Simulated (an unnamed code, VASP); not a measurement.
## Two plane-wave programs on BaTiO3

```
CELL_PARAMETERS angstrom
4.09613 0.00000 0.00000
0.00000 4.09613 0.00000
0.00000 0.00000 4.09613
ATOMIC_POSITIONS crystal
Ba 0.50046 0.50000 0.50000
Ti 0.01695 0.00000 0.00000
O 0.47245 0.00000 0.00000
O 0.98646 0.50000 0.00000
O 0.98646 0.00000 0.50000
```

Change from the starting cell: mode 1 frozen in at -0.111 Å, equal normal strain along x, y and z +0.0167.

Alike in both runs: task single point; functional PBE; k mesh 8 × 8 × 8; occupations gaussian, width 0.05 eV; no spin polarisation; Hubbard terms Ti d U = 4.0 eV.

|  | VASP | unnamed code |
| --- | --- | --- |
| version | VASP 6.6.1 | unnamed code |
| potentials or method | VASP PAW PBE potentials, release 64 (Ba_sv, Ti_sv, O) | scalar-relativistic, plane waves, PAW |
| plane-wave cutoff (eV) | 520 | 520 |
| valence electrons in the cell | 40 | 40 |

|  | VASP | unnamed code | unnamed code less VASP |
| --- | --- | --- | --- |
| gap on the k mesh at the Fermi level (eV) | 2.13 | 2.18 | +0.049 |
| least direct gap on the mesh (eV) | 2.54 | 2.57 | +0.023 |
| pressure (GPa) | -2.4 | -5.4 | -3.03 |
| traceless stress, the component that is largest in VASP (GPa) | 2.80 | 2.19 | -0.610 |
| rms of the force components (eV/Å) | 0.167 | 0.041 | -0.1269 |

The programs project onto different local orbitals, so the same U acts differently, and such runs can settle in different states. Atom by atom the forces differ by 0.202 eV/Å (rms over components).

Spin-orbit coupling is off throughout.

How long it took:

- unnamed code: 23 s of wall time on 2 threads of an Arm Neoverse N1, started by `dft run input.yaml --threads 2 --pin off --max-ram 4096MiB --backend cpu --events-out ev --progress --plain --runs-dir out`.

Each run was timed once on a shared host, so it is rough. A time includes anything else that the run computed. The unnamed code was a development build.
